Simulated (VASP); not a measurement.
# Ga2SnO (P-3m1) in VASP: single point with PBE

Aim: the single point of Ga2SnO with PBE.

All numbers are computed with VASP 6.6.1; they aren't measurements. Logs are shortened: lines on timing, memory, paths and dates and some standing lists are left out, and cuts for length are marked.

## Step 1: The cell of the first run

Symmetry: P-3m1, No. 164, trigonal system. The conventional cell has a = 3.188 Å, b = 3.188 Å, c = 8.163 Å, α = 90.00°, β = 90.00°, γ = 120.00°. Ga (site symmetry 3m) has 3 O at 2.32 Å and 9 Ga at 3.19 to 3.38 Å and 3 Sn at 3.24 Å within 3.4 Å. Sn (site symmetry -3m) has 6 Sn at 3.19 Å and 6 Ga at 3.24 Å and 2 O at 4.08 Å within 4.2 Å. O (site symmetry -3m) has 6 Ga at 2.32 Å and 6 O at 3.19 Å within 3.2 Å.

The cell was generated, and may not be a known phase.

## Step 2: Single point, PBE

The input, INCAR:

```
ALGO = Normal ; EDIFF = 1E-6
ENCUT = 600 ; GGA = PE
GGA_COMPAT = F ; ISIF = 2
ISMEAR = 0 ; LASPH = T
LCHARG = F ; LREAL = F
LWAVE = F ; NBANDS = 31
NELM = 120 ; PREC = Accurate
SIGMA = 0.15
```

The input, KPOINTS:

```
k-points
0
Gamma
  5 5 3
```

The input, POSCAR:

```
Ga2SnO
1.0
    3.1880170012     -0.0000000027      0.0000000000
   -1.5940084983      2.7609037120      0.0000000000
    0.0000000000      0.0000000000      8.1630911621
Ga Sn O
2 1 1
Direct
    0.6666666667      0.3333333333      0.6735042299
    0.3333333333      0.6666666667      0.3264957701
    0.0000000000      0.0000000000      0.0000000000
    0.0000000000      0.0000000000      0.5000000000
```

Potentials or basis: VASP PAW PBE potentials, release 64 (Ga_d, Sn_d, O).

Started as:

```sh
$ cat potpaw_PBE.64/Ga_d/POTCAR potpaw_PBE.64/Sn_d/POTCAR potpaw_PBE.64/O/POTCAR > POTCAR
$ mpirun -np 1 vasp_std > vasp.out
```

OUTCAR:

```text
EDIFF = 1E-6
   ENCUT = 600
   GGA = PE
   ISIF = 2
   ISMEAR = 0
   LASPH = T
   LREAL = F
   NELM = 120
   PREC = Accurate

 ion  position               nearest neighbor table
   1  0.667  0.333  0.674-   4 2.32   4 2.32   4 2.32   3 3.24   3 3.24   3 3.24
   2  0.333  0.667  0.326-   4 2.32   4 2.32   4 2.32   3 3.24   3 3.24   3 3.24
   3  0.000  0.000  0.000-   1 3.24   2 3.24   2 3.24   1 3.24   1 3.24   2 3.24
   4  0.000  0.000  0.500-   1 2.32   2 2.32   2 2.32   1 2.32   1 2.32   2 2.32

  LATTYP: Found a hexagonal cell.
 ALAT       =     3.1880170012
 C/A-ratio  =     2.5605544635

  Lattice vectors:

 A1 = (   3.1880170012,  -0.0000000027,   0.0000000000)
 A2 = (  -1.5940084983,   2.7609037120,   0.0000000000)
 A3 = (   0.0000000000,   0.0000000000,   8.1630911621)

Analysis of symmetry for initial positions (statically):
=====================================================================
 Subroutine PRICEL returns:
 Original cell was already a primitive cell.

 Routine SETGRP: Setting up the symmetry group for a
 hexagonal supercell.

 Subroutine GETGRP returns: Found 12 space group operations
 (whereof 12 operations were pure point group operations)
 out of a pool of 24 trial point group operations.

The static configuration has the point symmetry D_3d.

Analysis of symmetry for dynamics (positions and initial velocities):
=====================================================================
 Subroutine PRICEL returns:
 Original cell was already a primitive cell.

 Routine SETGRP: Setting up the symmetry group for a
 hexagonal supercell.

 Subroutine GETGRP returns: Found 12 space group operations
 (whereof 12 operations were pure point group operations)
 out of a pool of 24 trial point group operations.

The dynamic configuration has the point symmetry D_3d.

 Subroutine INISYM returns: Found 12 space group operations
 (whereof 12 operations are pure point group operations),
 and found     1 'primitive' translations

----------------------------------------------------------------------------------------

                                     Primitive cell

  volume of cell :      71.8500

  direct lattice vectors                    reciprocal lattice vectors
     3.188017001 -0.000000003  0.000000000     0.313674613  0.181100122  0.000000000
    -1.594008498  2.760903712  0.000000000     0.000000000  0.362200245  0.000000000
     0.000000000  0.000000000  8.163091162     0.000000000  0.000000000  0.122502613

  length of vectors
     3.188017001  3.188017001  8.163091162     0.362200245  0.362200245  0.122502613

  position of ions in fractional coordinates (direct lattice)
     0.666666667  0.333333333  0.673504230
     0.333333333  0.666666667  0.326495770
     0.000000000  0.000000000  0.000000000
     0.000000000  0.000000000  0.500000000

  ion indices of the primitive-cell ions
   primitive index   ion index
                 1           1
                 2           2
                 3           3
                 4           4

----------------------------------------------------------------------------------------

 KPOINTS: k-points

Automatic generation of k-mesh.
 Grid dimensions read from file:
 generate k-points for:    5    5    3

 Generating k-lattice:

  Cartesian coordinates                     Fractional coordinates (reciprocal lattice)
     0.062734923  0.036220024  0.000000000     0.200000000 -0.000000000  0.000000000
     0.000000000  0.072440049  0.000000000     0.000000000  0.200000000  0.000000000
     0.000000000  0.000000000  0.040834204     0.000000000  0.000000000  0.333333333

  Length of vectors
     0.072440049  0.072440049  0.040834204

  Shift w.r.t. Gamma in fractional coordinates (k-lattice)
     0.000000000  0.000000000  0.000000000

 Subroutine IBZKPT returns following result:
 ===========================================

 Found     12 irreducible k-points:

 Following reciprocal coordinates:
            Coordinates               Weight
  0.000000  0.000000  0.000000      1.000000
  0.200000  0.000000  0.000000      6.000000
  0.400000 -0.000000  0.000000      6.000000
  0.200000  0.200000  0.000000      6.000000
  0.400000  0.200000  0.000000      6.000000
  0.000000  0.000000  0.333333      2.000000
  0.200000  0.000000  0.333333      6.000000
  0.000000  0.200000  0.333333      6.000000
  0.400000 -0.000000  0.333333      6.000000
  0.000000  0.400000  0.333333      6.000000
  0.200000  0.200000  0.333333     12.000000
  0.400000  0.200000  0.333333     12.000000
   k-points           NKPTS =     12   k-points in BZ     NKDIM =     12   number of bands    NBANDS=     31
   number of dos      NEDOS =    301   number of ions     NIONS =      4
   total plane-waves  NPLWV =  54880
   dimension x,y,z NGX =    28 NGY =   28 NGZ =   70
   dimension x,y,z NGXF=    56 NGYF=   56 NGZF=  140
   ions per type =               2   1   1
   NGX,Y,Z   is equivalent  to a cutoff of  14.60, 14.60, 14.26 a.u.
   NGXF,Y,Z  is equivalent  to a cutoff of  29.20, 29.20, 28.51 a.u.
 SYSTEM =  unknown system
   PREC   = accura    normal or accurate (medium, high low for compatibility)
   ISTART =      0    job   : 0-new  1-cont  2-samecut
   ICHARG =      2    charge: 1-file 2-atom 10-const
   ISPIN  =      1    spin polarized calculation?
   LNONCOLLINEAR =      F non collinear calculations
   LSORBIT =      F    spin-orbit coupling
   LASPH  =      T    aspherical Exc in radial PAW
   ENCUT  =  600.0 eV  44.10 Ry    6.64 a.u.   6.37  6.37 16.30*2*pi/ulx,y,z
   NELM   =    120;   NELMIN=  2; NELMDL= -5     # of ELM steps
   EDIFF  = 0.1E-05   stopping-criterion for ELM
   LREAL  =      F    real-space projection
   EDIFFG = 0.1E-04   stopping-criterion for IOM
   NSW    =      0    number of steps for IOM
   IBRION =     -1    ionic relax: 0-MD 1-quasi-New 2-CG
   NFREE  =      0    steps in history (QN), initial steepest desc. (CG)
   ISIF   =      2    stress and relaxation
   ISYM   =      2    0-nonsym 1-usesym 2-fastsym
   POTIM  = 0.5000    time-step for ionic-motion
   TEBEG  =    0.0;   TEEND  =   0.0 temperature during run
   PSTRESS=    0.0 pullay stress
   NELECT =      46.0000    total number of electrons
   NUPDOWN=      -1.0000    fix difference up-down
   EMIN   =  10.00;   EMAX   =-10.00  energy-range for DOS
   EFERMI =   0.00;   METHOD = LEGACY
   ISMEAR =     0;   SIGMA  =   0.15  broadening in eV -4-tet -1-fermi 0-gaus
   EFERMI_NEDOS =   21; number of points for ismear=-14 and -15
   IALGO  =     38    algorithm
   IMIX   =      4    mixing-type and parameters
     AMIX     =   0.40;   BMIX     =  1.00
     AMIX_MAG =   1.60;   BMIX_MAG =  1.00
  volume/ion in A,a.u.               =      17.96       121.22
  Fermi-wavevector in a.u.,A,eV,Ry     =   1.410973  2.666352 27.087075  1.990844
  Thomas-Fermi vector in A             =   2.532872
   LORBIT       =      0    0 simple, 1 ext, 2 COOP (PROOUT), +10 PAW based schemes
   GGA     = PE    functional components
   LHFCALC =     F    Hartree Fock is set to
   AEXX    =    0.0000 exact exchange contribution
   IVDW    =     0    specifies the selected vdW correction
   LEPSILON=     F    determine dielectric tensor
   LRPA    =     F    only Hartree local field effects (RPA)
 non-spin polarized calculation
 Gauss-broadening in eV      SIGMA  =   0.15
  energy-cutoff  :      600.00
  volume of cell :       71.85
 maximum number of plane-waves:      2415
 NGX is ok and might be reduce to    28
   NGX = 13   NGY = 13   NGZ = 33

 number of electron      46.0000006 magnetization

 Free energy of the ion-electron system (eV)
  ---------------------------------------------------
  ext. energy  EPLUGINS =         0.00000000
  ---------------------------------------------------
  free energy    TOTEN  =       -16.09669729 eV

  energy without entropy =      -16.07191030  energy(sigma->0) =      -16.08430380

 E-fermi :   6.6599     XC(G=0): -10.8463

 val. band max:        6.6043368152   @ k =   0.0000   0.4000   0.3333
 cond. band min:       6.7133430949   @ k =   0.2000   0.2000   0.3333
 fundamental gap:      0.1090062796
 Fermi energy:         6.6599394885

 k-point     1 :       0.0000    0.0000    0.0000
  band No.  band energies     occupation
      1     -15.0862      2.00000
      2     -15.0571      2.00000
      3     -15.0571      2.00000
      4     -14.9139      2.00000
      5     -14.9139      2.00000
      6     -12.8091      2.00000
[... 23 lines left out ...]
     30      16.6177      0.00000
     31      16.6177      0.00000

 k-point     2 :       0.2000    0.0000    0.0000
  band No.  band energies     occupation
      1     -15.0934      2.00000
      2     -15.0146      2.00000
      3     -14.9783      2.00000
      4     -14.9574      2.00000
      5     -14.9238      2.00000
      6     -12.6252      2.00000
[... 23 lines left out ...]
     30      15.0048      0.00000
     31      15.5003      0.00000

 k-point     3 :       0.4000   -0.0000    0.0000
  band No.  band energies     occupation
      1     -15.1415      2.00000
      2     -15.0260      2.00000
      3     -14.9397      2.00000
      4     -14.9126      2.00000
      5     -14.8480      2.00000
      6     -12.3133      2.00000
[... 23 lines left out ...]
     30      13.1082      0.00000
     31      14.0061      0.00000

 k-point     4 :       0.2000    0.2000    0.0000
  band No.  band energies     occupation
      1     -15.0594      2.00000
      2     -15.0055      2.00000
      3     -15.0017      2.00000
      4     -14.9480      2.00000
      5     -14.8741      2.00000
      6     -12.3756      2.00000
[... 227 lines left out ...]
     30      13.5842      0.00000
     31      13.9340      0.00000

 k-point    11 :       0.2000    0.2000    0.3333
  band No.  band energies     occupation
      1     -15.0594      2.00000
      2     -15.0055      2.00000
      3     -15.0018      2.00000
      4     -14.9480      2.00000
      5     -14.8741      2.00000
      6     -12.3756      2.00000
[... 23 lines left out ...]
     30      13.2143      0.00000
     31      13.9758      0.00000

 k-point    12 :       0.4000    0.2000    0.3333
  band No.  band energies     occupation
      1     -15.0602      2.00000
      2     -15.0223      2.00000
      3     -14.9693      2.00000
      4     -14.9084      2.00000
      5     -14.8812      2.00000
      6     -12.2171      2.00000
[... 23 lines left out ...]
     30      12.0939      0.00000
     31      13.4206      0.00000

------------------------ aborting loop because EDIFF is reached ----------------------------------------

  FORCE on cell =-STRESS in cart. coord.  units (eV):
  Direction    XX          YY          ZZ          XY          YZ          ZX
  --------------------------------------------------------------------------------------
  -------------------------------------------------------------------------------------
  Total        0.0675243      0.0675243      0.0520838     -0.0000000     -0.0000000     -0.0000000
  in kB        1.5057200      1.5057200      1.1614121     -0.0000000     -0.0000000     -0.0000000
  external PRESSURE =       1.3909507 kB  Pullay stress =       0.0000000 kB

 VOLUME and BASIS-vectors are now :
 -----------------------------------------------------------------------------
  energy-cutoff  :      600.00
  volume of cell :       71.85
      direct lattice vectors                 reciprocal lattice vectors
     3.188017001 -0.000000003  0.000000000     0.313674613  0.181100122  0.000000000
    -1.594008498  2.760903712  0.000000000     0.000000000  0.362200245  0.000000000
     0.000000000  0.000000000  8.163091162     0.000000000  0.000000000  0.122502613

 POSITION                                       TOTAL-FORCE (eV/Angst)
 -----------------------------------------------------------------------------------
      1.59401      0.92030      5.49788        -0.000000     -0.000000      0.029547
      0.00000      1.84060      2.66521         0.000000      0.000000     -0.029547
      0.00000      0.00000      0.00000        -0.000000     -0.000000      0.000000
      0.00000      0.00000      4.08155        -0.000000     -0.000000      0.000000
 -----------------------------------------------------------------------------------
    total drift:                                0.000000     -0.000000      0.000000

  FREE ENERGIE OF THE ION-ELECTRON SYSTEM (eV)
  ---------------------------------------------------
  free  energy   TOTEN  =       -16.0966972935 eV

  energy  without entropy=      -16.0719103027  energy(sigma->0) =      -16.08430380
```

It took 30 s on 1 thread of Intel Xeon 8481C, shared host; peak memory 0.23 GiB.

What came out:

```
Free energy            : -16.0967 eV
Pressure               : 0.1 GPa
Largest force          : 0.030 eV/Å
Band gap on the k mesh : zero (bands 23 and 24 overlap by 2.18 eV)
```

Forces in eV/Å, atoms in the order of the input:
```
Ga   0.000  0.000  0.030
Ga   0.000  0.000 -0.030
Sn   0.000  0.000  0.000
O    0.000  0.000  0.000
```

Caveat: the k points lie up to 0.46 Å⁻¹ apart, too coarse for converged energies and pressures of a metal; spin-orbit coupling is left out, which moves the levels of the heavy elements.

The gap in the log of VASP goes by the Fermi energy; the results here count the filled bands.